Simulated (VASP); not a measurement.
Input of a VASP 6.6.1 run:

The input INCAR:

```
PREC     = Accurate       # precision mode
ENCUT    = 520            # plane-wave cutoff, eV
EDIFF    = 1E-6           # SCF threshold, eV
ISMEAR   = 0              # smearing method
SIGMA    = 0.1            # smearing width, eV
LREAL    = F              # projectors in reciprocal space
LASPH    = T              # aspherical terms in the spheres
NELM     = 100            # most SCF steps
ALGO     = Normal         # electronic algorithm
ISIF     = 2              # what is computed and relaxed
LWAVE    = F              # write WAVECAR
LCHARG   = F              # write CHGCAR
GGA      = PE             # functional
NBANDS   = 46             # bands
```

File KPOINTS:

```
regular mesh
0
Gamma
  4 4 4
```

Contents of POSCAR:

```
Zn4Se3S
1.0
   -2.8282438819      2.8282438819      5.6538006598
    2.8282438819     -2.8282438819      5.6538006598
    2.8282438819      2.8282438819     -5.6538006598
Zn Se S
4 3 1
Direct
    0.8643467899      0.3794538092      0.0000000000
    0.3794538092      0.8643467899      0.0000000000
    0.1356532101      0.1356532101      0.5151070193
    0.6205461908      0.6205461908      0.4848929807
    0.7500000000      0.2500000000      0.5000000000
    0.2500000000      0.7500000000      0.5000000000
    0.0000000000      0.0000000000      0.0000000000
    0.5000000000      0.5000000000      0.0000000000
```

Potentials or basis: VASP PAW PBE potentials, release 64 (Zn, Se, S).

The run is started by

```console
$ cat potpaw_PBE.64/Zn/POTCAR potpaw_PBE.64/Se/POTCAR potpaw_PBE.64/S/POTCAR > POTCAR
$ mpirun -np 1 vasp_std > vasp.out
```

Question: Estimate the largest force.

Answer: 0.059 eV/Å.

Question: Estimate the pressure.

Answer: 0.3 GPa.

Question: Estimate the band gap on the k mesh.

Answer: 1.35 eV.

Forces in eV/Å, atoms in the order of the input:
```
Zn   0.039 -0.039 -0.021
Zn  -0.039  0.039 -0.021
Zn   0.039  0.039  0.021
Zn  -0.039 -0.039  0.021
Se   0.000  0.000  0.000
Se   0.000  0.000  0.000
Se   0.000  0.000  0.000
S    0.000  0.000  0.000
```

Run time: the PBE single point behind this (8 atoms in its input) took 1.8 min of wall time on one MPI rank of Intel Xeon 6975P-C (Granite Rapids). The host was shared with other jobs, which can slow a run.
